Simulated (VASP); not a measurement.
# RuBr5 (P-1) in VASP: single point with PBE

Aim: the single point of RuBr5 with PBE.

Everything below comes from runs of VASP 6.6.1. Logs are shortened: lines on timing, memory, paths and dates and some standing lists are left out, and cuts for length are marked.

**1. The cell of the first run**

The typed cell holds 12 atoms: a = 7.010 Å, b = 7.857 Å, c = 8.449 Å, α = 104.32°, β = 97.01°, γ = 108.77°.

**2. Single point, PBE, collinear spin, ferromagnetic start**

Input file INCAR:

```
SYSTEM = RuBr5
ALGO = Normal ; EDIFF = 1E-6
ENCUT = 520 ; GGA = PE
ISIF = 2 ; ISMEAR = 0
ISPIN = 2 ; LASPH = .TRUE.
LCHARG = .FALSE. ; LMAXMIX = 4
LORBIT = 11 ; LREAL = .FALSE.
LWAVE = .FALSE. ; MAGMOM = 1 1 0 0 0 0 0 0 0 0 0 0
NBANDS = 65 ; NELM = 150
PREC = Accurate ; SIGMA = 0.15
```

Input file KPOINTS:

```
k-points
0
G
  2 2 2
  0 0 0
```

Input file POSCAR:

```
RuBr5
1.0
    7.0089313253     -0.0879838276      0.0315331410
   -2.4336662321      7.4694589336     -0.0984715601
   -1.0987281644     -2.4505960494      8.0105689702
Ru Br
2 10
Direct
    0.1041669709      0.2103037177      0.2072883026
    0.8958330291      0.7896962823      0.7927116974
    0.8194301885      0.8753707332      0.0882744117
    0.3808389212      0.5120202944      0.2798292752
    0.6191610788      0.4879797056      0.7201707248
    0.1805698115      0.1246292668      0.9117255883
   -0.0036272484      0.2477029125      0.4695235146
    0.0036272484      0.7522970875      0.5304764854
    0.1444390497      0.6669829323      0.9042025988
    0.3394306536      0.0623934336      0.2969500407
    0.8555609503      0.3330170677      0.0957974012
    0.6605693464      0.9376065664      0.7030499593
```

Potentials or basis: VASP PAW PBE potentials, release 64 (Ru_pv, Br).

The run is started by

```console
$ cat potpaw_PBE.64/Ru_pv/POTCAR potpaw_PBE.64/Br/POTCAR > POTCAR
$ mpirun -np 1 vasp_std > vasp.out
```

OUTCAR:

```text
SYSTEM = RuBr5
   EDIFF = 1E-6
   ENCUT = 520
   GGA = PE
   ISIF = 2
   ISMEAR = 0
   ISPIN = 2
   LASPH = .TRUE.
   LORBIT = 11
   LREAL = .FALSE.
   NELM = 150
   PREC = Accurate

 ion  position               nearest neighbor table
   1  0.104  0.210  0.207-   4 2.41   7 2.41  11 2.45  10 2.45   6 2.59   3 2.60
   2  0.896  0.790  0.793-   5 2.41   8 2.41   9 2.45  12 2.45   3 2.59   6 2.60
   3  0.819  0.875  0.088-   2 2.59   1 2.60
   4  0.381  0.512  0.280-   1 2.41
   5  0.619  0.488  0.720-   2 2.41
   6  0.181  0.125  0.912-   1 2.59   2 2.60
   7  0.996  0.248  0.470-   1 2.41
   8  0.004  0.752  0.530-   2 2.41
   9  0.144  0.667  0.904-   2 2.45
  10  0.339  0.062  0.297-   1 2.45
  11  0.856  0.333  0.096-   1 2.45
  12  0.661  0.938  0.703-   2 2.45

  LATTYP: Found a triclinic cell.
 ALAT       =     7.0095544663
 B/A-ratio  =     1.6574714386
 C/A-ratio  =     1.1208332231
 COS(alpha) =     0.0142223622
 COS(beta)  =     0.3217254564
 COS(gamma) =     0.6921410271

  Lattice vectors:

 A1 = (  -7.0089313253,   0.0879838276,  -0.0315331410)
 A2 = (  -8.1076594897,  -2.3626122218,   7.9790358292)
 A3 = (  -2.4336662321,   7.4694589336,  -0.0984715601)

Analysis of symmetry for initial positions (statically):
=====================================================================
 Subroutine PRICEL returns:
 Original cell was already a primitive cell.

 Routine SETGRP: Setting up the symmetry group for a
 triclinic supercell.

 Subroutine GETGRP returns: Found  2 space group operations
 (whereof  2 operations were pure point group operations)
 out of a pool of  2 trial point group operations.

The static configuration has the point symmetry S_2 .

Analysis of symmetry for dynamics (positions and initial velocities):
=====================================================================
 Subroutine PRICEL returns:
 Original cell was already a primitive cell.

 Routine SETGRP: Setting up the symmetry group for a
 triclinic supercell.

 Subroutine GETGRP returns: Found  2 space group operations
 (whereof  2 operations were pure point group operations)
 out of a pool of  2 trial point group operations.

The dynamic configuration has the point symmetry S_2 .

Analysis of structural, dynamic, and magnetic symmetry:
=====================================================================
 Subroutine PRICEL returns:
 Original cell was already a primitive cell.

 Routine SETGRP: Setting up the symmetry group for a
 triclinic supercell.

 Subroutine GETGRP returns: Found  2 space group operations
 (whereof  2 operations were pure point group operations)
 out of a pool of  2 trial point group operations.

The overall configuration has the point symmetry S_2 .

 Subroutine INISYM returns: Found  2 space group operations
 (whereof  2 operations are pure point group operations),
 and found     1 'primitive' translations

----------------------------------------------------------------------------------------

                                     Primitive cell

  volume of cell :     416.4074

  direct lattice vectors                    reciprocal lattice vectors
     7.008931325 -0.087983828  0.031533141     0.143112960  0.047077076  0.034031183
    -2.433666232  7.469458934 -0.098471560     0.001506999  0.134916354  0.041480358
    -1.098728164 -2.450596049  8.010568970    -0.000544831  0.001473171  0.125211022

  length of vectors
     7.009554466  7.856541525  8.448777415     0.154452879  0.141157054  0.125220873

  position of ions in fractional coordinates (direct lattice)
     0.104166971  0.210303718  0.207288303
     0.895833029  0.789696282  0.792711697
     0.819430189  0.875370733  0.088274412
     0.380838921  0.512020294  0.279829275
     0.619161079  0.487979706  0.720170725
     0.180569811  0.124629267  0.911725588
     0.996372752  0.247702913  0.469523515
     0.003627248  0.752297087  0.530476485
     0.144439050  0.666982932  0.904202599
[... 67 lines left out ...]
   ISPIN  =      2    spin polarized calculation?
   LNONCOLLINEAR =      F non collinear calculations
   LSORBIT =      F    spin-orbit coupling
   LASPH  =      T    aspherical Exc in radial PAW
   ENCUT  =  520.0 eV  38.22 Ry    6.18 a.u.  13.03 14.61 15.71*2*pi/ulx,y,z
   NELM   =    150;   NELMIN=  2; NELMDL= -5     # of ELM steps
   EDIFF  = 0.1E-05   stopping-criterion for ELM
   LREAL  =      F    real-space projection
   EDIFFG = 0.1E-04   stopping-criterion for IOM
   NSW    =      0    number of steps for IOM
   IBRION =     -1    ionic relax: 0-MD 1-quasi-New 2-CG
   NFREE  =      0    steps in history (QN), initial steepest desc. (CG)
   ISIF   =      2    stress and relaxation
   ISYM   =      2    0-nonsym 1-usesym 2-fastsym
   POTIM  = 0.5000    time-step for ionic-motion
   TEBEG  =    0.0;   TEEND  =   0.0 temperature during run
   PSTRESS=    0.0 pullay stress
   NELECT =      98.0000    total number of electrons
   NUPDOWN=      -1.0000    fix difference up-down
   EMIN   =  10.00;   EMAX   =-10.00  energy-range for DOS
   EFERMI =   0.00;   METHOD = LEGACY
   ISMEAR =     0;   SIGMA  =   0.15  broadening in eV -4-tet -1-fermi 0-gaus
   EFERMI_NEDOS =   21; number of points for ismear=-14 and -15
   IALGO  =     38    algorithm
   IMIX   =      4    mixing-type and parameters
     AMIX     =   0.40;   BMIX     =  1.00
     AMIX_MAG =   1.60;   BMIX_MAG =  1.00
  volume/ion in A,a.u.               =      34.70       234.17
  Fermi-wavevector in a.u.,A,eV,Ry     =   1.010751  1.910042 13.899941  1.021617
  Thomas-Fermi vector in A             =   2.143759
   LORBIT       =     11    0 simple, 1 ext, 2 COOP (PROOUT), +10 PAW based schemes
   GGA     = PE    functional components
   LHFCALC =     F    Hartree Fock is set to
   AEXX    =    0.0000 exact exchange contribution
   IVDW    =     0    specifies the selected vdW correction
   LEPSILON=     F    determine dielectric tensor
   LRPA    =     F    only Hartree local field effects (RPA)
 spin polarized calculation
 Gauss-broadening in eV      SIGMA  =   0.15
  energy-cutoff  :      520.00
  volume of cell :      416.41
 maximum number of plane-waves:     11234
 NGX is ok and might be reduce to    54

 number of electron      97.9999996 magnetization       5.7242419

 Free energy of the ion-electron system (eV)
  ---------------------------------------------------
  ext. energy  EPLUGINS =         0.00000000
  ---------------------------------------------------
  free energy    TOTEN  =       -36.97338101 eV

  energy without entropy =      -36.92138490  energy(sigma->0) =      -36.94738295

 E-fermi :  -0.2365     XC(G=0):  -7.7188

 val. band max:       -0.3128683566   @ k =   0.5000  -0.0000   0.5000
 cond. band min:      -0.1966234309   @ k =   0.5000   0.0000   0.0000
 fundamental gap:      0.1162449257
 Fermi energy:        -0.2365228649

 spin component 1

 k-point     1 :       0.0000    0.0000    0.0000
  band No.  band energies     occupation
      1     -44.2487      1.00000
      2     -44.2479      1.00000
      3     -44.2030      1.00000
      4     -44.2027      1.00000
      5     -44.1951      1.00000
      6     -44.1903      1.00000
[... 501 lines left out ...]
     60       7.3344      0.00000
     61       7.5976      0.00000
 Fermi energy:        -0.2365228649

 spin component 2

 k-point     1 :       0.0000    0.0000    0.0000
  band No.  band energies     occupation
      1     -42.9899      1.00000
      2     -42.9891      1.00000
      3     -42.9480      1.00000
      4     -42.9429      1.00000
      5     -42.9335      1.00000
      6     -42.9333      1.00000
[... 501 lines left out ...]
     60       7.4716      0.00000
     61       7.7318      0.00000
 [bands above 61 left out]

------------------------ aborting loop because EDIFF is reached ----------------------------------------

  FORCE on cell =-STRESS in cart. coord.  units (eV):
  Direction    XX          YY          ZZ          XY          YZ          ZX
  --------------------------------------------------------------------------------------
  -------------------------------------------------------------------------------------
  Total        0.3020953      0.2753648      0.2107125      0.1765615     -0.0048498     -0.1347795
  in kB        1.1623475      1.0594990      0.8107413      0.6793416     -0.0186601     -0.5185801
  external PRESSURE =       1.0108626 kB  Pullay stress =       0.0000000 kB

 VOLUME and BASIS-vectors are now :
 -----------------------------------------------------------------------------
  energy-cutoff  :      520.00
  volume of cell :      416.41
      direct lattice vectors                 reciprocal lattice vectors
     7.008931325 -0.087983828  0.031533141     0.143112960  0.047077076  0.034031183
    -2.433666232  7.469458934 -0.098471560     0.001506999  0.134916354  0.041480358
    -1.098728164 -2.450596049  8.010568970    -0.000544831  0.001473171  0.125211022

 POSITION                                       TOTAL-FORCE (eV/Angst)
 -----------------------------------------------------------------------------------
     -0.00946      1.05371      1.64307        -0.005130      0.007549      0.066153
      3.48600      3.87717      6.30056         0.005130     -0.007549     -0.066153
      3.51598      6.25012      0.64677        -0.011009      0.005663      0.020977
      1.11573      3.10526      2.20318         0.021943      0.017406     -0.007382
      2.36081      1.82562      5.74045        -0.021943     -0.017406      0.007382
     -0.03944     -1.31925      7.29686         0.011009     -0.005663     -0.020977
      5.86480      0.61193      3.76818        -0.018612     -0.009310     -0.010206
     -2.38827      4.31895      4.17545         0.018612      0.009310      0.010206
     -1.60432      2.75346      7.18205        -0.001049      0.027149     -0.014163
      1.90093     -0.29152      2.38330        -0.010615      0.007415      0.006694
      5.08086      2.17742      0.76158         0.001049     -0.027149      0.014163
      1.57560      5.22240      5.56033         0.010615     -0.007415     -0.006694
 -----------------------------------------------------------------------------------
    total drift:                                0.000000      0.000000     -0.000000

  FREE ENERGIE OF THE ION-ELECTRON SYSTEM (eV)
  ---------------------------------------------------
  free  energy   TOTEN  =       -36.9733810123 eV

  energy  without entropy=      -36.9213848951  energy(sigma->0) =      -36.94738295

 total charge

# of ion       s       p       d       tot
------------------------------------------
    1        0.316   6.264   5.734  12.314
    2        0.316   6.264   5.734  12.314
    3        1.622   3.174   0.028   4.823
    4        1.622   3.162   0.024   4.808
    5        1.622   3.162   0.024   4.808
    6        1.622   3.174   0.028   4.823
    7        1.624   3.154   0.024   4.802
    8        1.624   3.154   0.024   4.802
    9        1.624   3.157   0.022   4.803
   10        1.622   3.167   0.021   4.810
   11        1.624   3.157   0.022   4.803
   12        1.622   3.167   0.021   4.810
--------------------------------------------------
tot         16.861  44.156  11.704  72.720

 magnetization (x)

# of ion       s       p       d       tot
------------------------------------------
    1        0.008   0.012   1.581   1.601
    2        0.008   0.012   1.581   1.601
    3        0.002   0.031   0.001   0.033
    4        0.007   0.183   0.002   0.192
    5        0.007   0.183   0.002   0.192
    6        0.002   0.031   0.001   0.033
    7        0.008   0.195   0.001   0.204
    8        0.008   0.195   0.001   0.204
    9        0.009   0.206   0.001   0.216
   10        0.007   0.181   0.001   0.189
   11        0.009   0.206   0.001   0.216
   12        0.007   0.181   0.001   0.189
--------------------------------------------------
tot          0.081   1.615   3.175   4.871
```

Run time: 22 min. Hardware: 1 thread of Intel Xeon 8481C, shared host; peak memory 0.81 GiB.

Results:

```yaml
Free_energy: -36.9734 eV
Pressure: 0.1 GPa
Largest_force: 0.067 eV/Å
Band_gap_on_the_k_mesh: 0.12 eV (least direct gap 0.12 eV)
Net_moment: 5.72 μB per cell
Site_moments: Ru +1.60; Br +0.03, +0.19, +0.20, +0.22 (each value once) μB
Valence_electrons_inside_the_program's_atomic_spheres: Ru 12.31; Br 4.82, 4.81, 4.80 (each value once)
```

Forces in eV/Å, atoms in the order of the input:
```
Ru  -0.005  0.008  0.066
Ru   0.005 -0.008 -0.066
Br  -0.011  0.006  0.021
Br   0.022  0.017 -0.007
Br  -0.022 -0.017  0.007
Br   0.011 -0.006 -0.021
Br  -0.019 -0.009 -0.010
Br   0.019  0.009  0.010
Br  -0.001  0.027 -0.014
Br  -0.011  0.007  0.007
Br   0.001 -0.027  0.014
Br   0.011 -0.007 -0.007
```

Caveat: the k points lie up to 0.49 Å⁻¹ apart. A k mesh can miss the band edges.
